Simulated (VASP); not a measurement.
# WSeS in VASP: further runs, part 2 of 3

VASP 6.6.1. Earlier steps stand in the parts before.

## 3. Single point, PBE+D3(BJ)

This run uses another cell than the first one.

INCAR reads:

```
SYSTEM = WSeS
ALGO     = Normal         ! electronic algorithm
DIPOL    = 0.5 0.5 0.500
EDIFF    = 1E-6           ! SCF threshold, eV
ENCUT    = 400            ! plane-wave cutoff, eV
GGA      = PE             ! functional
GGA_COMPAT= .FALSE.      
IDIPOL   = 3            
ISIF     = 2              ! what is computed and relaxed
ISMEAR   = 0              ! smearing method
IVDW     = 12             ! dispersion correction
LASPH    = .TRUE.         ! aspherical terms in the spheres
LCHARG   = .TRUE.         ! write CHGCAR
LDIPOL   = .TRUE.       
LELF     = .TRUE.         ! ELF
LREAL    = .FALSE.        ! projectors in reciprocal space
LVACPOTAV= .TRUE.       
LVHAR    = .TRUE.       
LWAVE    = .FALSE.        ! write WAVECAR
NBANDS   = 20             ! bands
NELM     = 120            ! most SCF steps
NELMDL   = -8           
PREC     = Accurate       ! precision mode
SIGMA    = 0.02           ! smearing width, eV
```

KPOINTS reads:

```
k-points
0
G
  12 12 1
  0 0 0
```

POSCAR reads:

```
WSeS
1.0
    3.2640000000      0.0000000000      0.0000000000
   -1.6320000000      2.8267069180      0.0000000000
    0.0000000000      0.0000000000     32.0000000000
W S Se
1 1 1
Direct
    0.0000000000      0.0000000000      0.5017845932
    0.3333333333      0.6666666667      0.5491461738
    0.3333333333      0.6666666667      0.4490211738
```

Potentials or basis: VASP PAW PBE potentials, release 64 (W_sv, S, Se).

Run with:

```
> cat potpaw_PBE.64/W_sv/POTCAR potpaw_PBE.64/S/POTCAR potpaw_PBE.64/Se/POTCAR > POTCAR
> mpirun -np 1 vasp_std > vasp.out
```

OUTCAR:

```text
SYSTEM = WSeS
   EDIFF = 1E-6
   ENCUT = 400
   GGA = PE
   ISIF = 2
   ISMEAR = 0
   IVDW = 12
   LASPH = .TRUE.
   LREAL = .FALSE.
   NELM = 120
   NELMDL = -8
   PREC = Accurate
 IVDW          = 12

 ion  position               nearest neighbor table
   1  0.000  0.000  0.502-   2 2.42   2 2.42   2 2.42   3 2.53   3 2.53   3 2.53
   2  0.333  0.667  0.549-   1 2.42   1 2.42   1 2.42
   3  0.333  0.667  0.449-   1 2.53   1 2.53   1 2.53

  LATTYP: Found a hexagonal cell.
 ALAT       =     3.2640000000
 C/A-ratio  =     9.8039215686

  Lattice vectors:

 A1 = (   3.2640000000,   0.0000000000,   0.0000000000)
 A2 = (  -1.6320000000,   2.8267069180,   0.0000000000)
 A3 = (   0.0000000000,   0.0000000000,  32.0000000000)

Analysis of symmetry for initial positions (statically):
=====================================================================
 Subroutine PRICEL returns:
 Original cell was already a primitive cell.

 Routine SETGRP: Setting up the symmetry group for a
 hexagonal supercell.

 Subroutine GETGRP returns: Found  6 space group operations
 (whereof  6 operations were pure point group operations)
 out of a pool of 24 trial point group operations.

The static configuration has the point symmetry C_3v.

Analysis of symmetry for dynamics (positions and initial velocities):
=====================================================================
 Subroutine PRICEL returns:
 Original cell was already a primitive cell.

 Routine SETGRP: Setting up the symmetry group for a
 hexagonal supercell.

 Subroutine GETGRP returns: Found  6 space group operations
 (whereof  6 operations were pure point group operations)
 out of a pool of 24 trial point group operations.

The dynamic configuration has the point symmetry C_3v.

 Subroutine INISYM returns: Found  6 space group operations
 (whereof  6 operations are pure point group operations),
 and found     1 'primitive' translations

[... 111 lines left out ...]
  volume/ion in A,a.u.               =      98.41       664.13
  Fermi-wavevector in a.u.,A,eV,Ry     =   0.728348  1.376378  7.217767  0.530491
  Thomas-Fermi vector in A             =   1.819799
   LORBIT       =      0    0 simple, 1 ext, 2 COOP (PROOUT), +10 PAW based schemes
   GGA     = PE    functional components
   LHFCALC =     F    Hartree Fock is set to
   AEXX    =    0.0000 exact exchange contribution
   IVDW    =    12    specifies the selected vdW correction
   LEPSILON=     F    determine dielectric tensor
   LRPA    =     F    only Hartree local field effects (RPA)
 non-spin polarized calculation
 Gauss-broadening in eV      SIGMA  =   0.02
  energy-cutoff  :      400.00
  volume of cell :      295.24
 maximum number of plane-waves:      5398
 NGX is ok and might be reduce to    24
   NGX = 11   NGY = 11   NGZ =105

 number of electron      26.0000001 magnetization

 dipolmoment           0.000000      0.000000      0.035146 electrons x Angstroem

 Free energy of the ion-electron system (eV)
  ---------------------------------------------------
  ext. energy  EPLUGINS =         0.00000000
  ---------------------------------------------------
  free energy    TOTEN  =       -22.60916985 eV

  energy without entropy =      -22.60916985  energy(sigma->0) =      -22.60916985

 E-fermi :  -2.9250     XC(G=0):  -2.4635

 val. band max:       -3.1292208713   @ k =   0.0000   0.0000   0.0000
 cond. band min:      -1.5723205194   @ k =   0.3333   0.3333   0.0000
 fundamental gap:      1.5569003519
 Fermi energy:        -2.9250142463

 k-point     1 :       0.0000    0.0000    0.0000
  band No.  band energies     occupation
      1     -77.1934      2.00000
      2     -41.4183      2.00000
      3     -41.3085      2.00000
      4     -41.3085      2.00000
      5     -17.9260      2.00000
      6     -16.3715      2.00000
[... 426 lines left out ...]
     19       3.5675      0.00000
     20       5.9506      0.00000

------------------------ aborting loop because EDIFF is reached ----------------------------------------

 Edisp (eV)   -0.95093

 E8    (eV) :    -0.4404

  FORCE on cell =-STRESS in cart. coord.  units (eV):
  Direction    XX          YY          ZZ          XY          YZ          ZX
  --------------------------------------------------------------------------------------
  -------------------------------------------------------------------------------------
  Total      -0.86579    -0.86579     0.83679     0.00000    -0.00000    -0.00000
  in kB      -4.69834    -4.69834     4.54094     0.00000    -0.00000    -0.00000
  external pressure =       -1.62 kB  Pullay stress =        0.00 kB

 VOLUME and BASIS-vectors are now :
 -----------------------------------------------------------------------------
  energy-cutoff  :      400.00
  volume of cell :      295.24
      direct lattice vectors                 reciprocal lattice vectors
     3.264000000  0.000000000  0.000000000     0.306372549  0.176884274  0.000000000
    -1.632000000  2.826706918  0.000000000     0.000000000  0.353768547  0.000000000
     0.000000000  0.000000000 32.000000000     0.000000000  0.000000000  0.031250000

 POSITION                                       TOTAL-FORCE (eV/Angst)
 -----------------------------------------------------------------------------------
      0.00000      0.00000     16.05711        -0.000000      0.000000      0.067237
     -0.00000      1.88447     17.57268         0.000000     -0.000000      0.234343
     -0.00000      1.88447     14.36868        -0.000000     -0.000000     -0.301580
 -----------------------------------------------------------------------------------
    total drift:                                0.000000     -0.000000      0.000432

  FREE ENERGIE OF THE ION-ELECTRON SYSTEM (eV)
  ---------------------------------------------------
  free  energy   TOTEN  =       -23.5601024381 eV

  energy  without entropy=      -23.5601024381  energy(sigma->0) =      -23.56010244

 vacuum level on the upper side and lower side of the slab         2.621         1.931
```

OSZICAR:

```text
N       E                     dE             d eps       ncg     rms          rms(c)
DAV:   1     0.155142162261E+03    0.15514E+03   -0.11563E+04   976   0.790E+02
DAV:   2    -0.764635160732E+01   -0.16279E+03   -0.15726E+03  1036   0.194E+02
DAV:   3    -0.236084293308E+02   -0.15962E+02   -0.15895E+02  1100   0.605E+01
[... 18 lines left out ...]
DAV:  22    -0.226091442160E+02   -0.13630E-04   -0.13824E-07   720   0.164E-03    0.103E-03
DAV:  23    -0.226091629872E+02   -0.18771E-04   -0.62076E-07   760   0.178E-03    0.569E-04
DAV:  24    -0.226091671741E+02   -0.41868E-05   -0.71546E-08   744   0.803E-04    0.336E-04
DAV:  25    -0.226091688748E+02   -0.17007E-05   -0.21115E-08   608   0.404E-04    0.127E-04
DAV:  26    -0.226091698511E+02   -0.97629E-06   -0.20148E-08   620   0.360E-04
   1 F= -.23560102E+02 E0= -.23560102E+02  d E =-.415449E-49
```

It took 5 min on 1 thread of Intel Xeon 8481C, shared host; peak memory 0.38 GiB.

Results:

* Free energy: -23.5601 eV
* Largest force: 0.302 eV/Å
* Band gap on the k mesh: 1.56 eV (least direct gap 1.61 eV)
* Dispersion energy per atom: -0.317 eV

Forces in eV/Å, atoms in the order of the input:
```
W    0.000  0.000  0.067
S    0.000  0.000  0.234
Se   0.000  0.000 -0.302
```

Caveat: spin-orbit coupling is left out, which moves the levels of the heavy elements.

(Part 2 of 3 ends here.)
